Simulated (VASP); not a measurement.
Set up this calculation in VASP 6.6.1, as the native input.

* Task: single point
* Functional: PBE
* Dispersion: D3(BJ)
* Potentials or basis: VASP PAW PBE potentials, release 64 (Pb_d, O)
* Cutoff: 520 eV
* k mesh: 6 × 6 × 1
* Occupations: gaussian, width 0.02 eV
* Spin: no spin polarisation
* Dipole correction: yes
* Further INCAR settings: ALGO = Normal; EDIFF = 1e-06; NBANDS = 28

The structure of PbO lies in POSCAR:

```
PbO
1.0
    4.0120000000      0.0000000000      0.0000000000
    0.0000000000      4.0120000000      0.0000000000
    0.0000000000      0.0000000000     30.7493267952
Pb O
2 2
Direct
    0.5000000000      0.0000000000      0.4580316015
    0.0000000000      0.5000000000      0.5419683985
    0.0000000000      0.0000000000      0.5000000000
    0.5000000000      0.5000000000      0.5000000000
```

These files were run (other wordings do the same):

INCAR

```
SYSTEM = PbO
ALGO = Normal
DIPOL = 0.5 0.5 0.500
EDIFF = 1E-6
ENCUT = 520
GGA = PE
IDIPOL = 3
ISIF = 2
ISMEAR = 0
IVDW = 12
LASPH = .True.
LCHARG = .True.
LDIPOL = .True.
LELF = .True.
LREAL = .False.
LVACPOTAV = .True.
LVHAR = .True.
LWAVE = .False.
NBANDS = 28
NELM = 100
PREC = Accurate
SIGMA = 0.02
```

KPOINTS

```
k-points
0
Gamma
  6 6 1
  0 0 0
```

Potentials or basis: VASP PAW PBE potentials, release 64 (Pb_d, O).

Command:

```console
$ cat potpaw_PBE.64/Pb_d/POTCAR potpaw_PBE.64/O/POTCAR > POTCAR
$ mpirun -np 1 vasp_std > vasp.out
```

It gave:

- Largest force: 1.205 eV/Å
- Band gap on the k mesh: 2.58 eV (least direct gap 2.66 eV)
- Dispersion energy per atom: -0.136 eV

Caveat: spin-orbit coupling is left out, which moves the levels of the heavy elements.

Wall time 5 min on 1 thread of Intel Xeon 8481C (shared host), peak memory 0.54 GiB.
